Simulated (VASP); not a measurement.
The system is GaAs2.

```xyz
6
Lattice="4.0000 0.0000 0.0000 -2.0000 3.4641 0.0000 0.0000 0.0000 8.9000" Properties=species:S:1:pos:R:3 pbc="T T T"
Ga    0.0000    2.3094    1.1570
Ga    2.0000    1.1547    7.7430
As    2.0000    1.1547    5.0730
As    0.0000    2.3094    3.8270
As    2.0000    1.1547    1.5130
As    0.0000    2.3094    7.3870
```

- Program: VASP 6.6.1
- Task: relaxation of cell and atoms
- Functional: PBE
- Potentials or basis: VASP PAW PBE potentials, release 64 (Ga_d, As)
- Cutoff: 600 eV
- k mesh: 5 × 5 × 2
- Occupations: gaussian, width 0.2 eV
- Spin: no spin polarisation

At the start: pressure 12.0 GPa; volume 20.55 Å³/atom.

Task: How do energy, volume and symmetry change on relaxing?

Result: Over 24 steps the energy falls by 237.2 meV/atom and the volume is 24.74 Å³/atom (+20.4 %); space group P-3m1 (No. 164, to 0.1 Å) before and after.

The path:
```tsv
step	energy change (eV)	largest force (eV/Å)	pressure (GPa)	volume (Å³)
1	0.0000	1.1383	11.98	123.32
2	-0.6881	0.6572	-3.37	152.82
3	-0.7606	0.7226	-0.70	144.54
4	-0.8892	0.4237	-0.15	144.35
5	-1.0007	0.5983	1.43	143.80
6	-1.0921	0.6287	0.66	146.97
7	-1.1934	0.5811	-1.19	155.27
8	-1.2514	0.3407	-0.78	153.30
9	-1.2600	0.3504	-0.63	152.36
10	-1.3196	0.3763	0.01	149.28
11	-1.3683	0.3575	1.75	143.34
12	-1.3904	0.2123	1.10	144.13
13	-1.3924	0.1786	0.85	144.47
14	-1.4020	0.1386	0.34	145.77
15	-1.4046	0.1283	-0.57	148.19
16	-1.4058	0.1274	-0.27	147.33
17	-1.4090	0.1225	-0.11	147.19
18	-1.4112	0.1168	0.14	146.96
19	-1.4137	0.1017	0.11	147.27
20	-1.4190	0.1346	-0.14	148.21
21	-1.4172	0.2027	-0.52	150.08
22	-1.4203	0.1599	-0.34	148.93
23	-1.4220	0.1260	-0.12	148.73
24	-1.4230	0.0764	0.16	148.45
```

Final structure:
```
Ga As
1.0
     3.95658    0.00000    0.00000
    -1.97829    3.42650    0.00000
     0.00000    0.00000   10.94969
Ga As
2 4
Direct
  0.33333 0.66667 0.08573
  0.66667 0.33333 0.91427
  0.66667 0.33333 0.55828
  0.33333 0.66667 0.44172
  0.66667 0.33333 0.17109
  0.33333 0.66667 0.82891
```

Caveat: the k points lie up to 0.37 Å⁻¹ apart in the final cell; the volume moved by over 15 % at a fixed basis, so the end points are rough; this functional lacks dispersion, which binds layers or chains, so the pressure and a relaxed spacing across them are unreliable; the relaxation stopped at a loose force limit of 0.08 eV/Å, so its end isn't a converged minimum.

Time and hardware: the PBE cell relaxation behind this (6 atoms in its input) needed 11 min of wall time on one MPI rank of Intel Xeon Platinum 8375C (Ice Lake). Command: `mpirun -np 1 vasp_std > vasp.out`. The host was shared with other jobs.
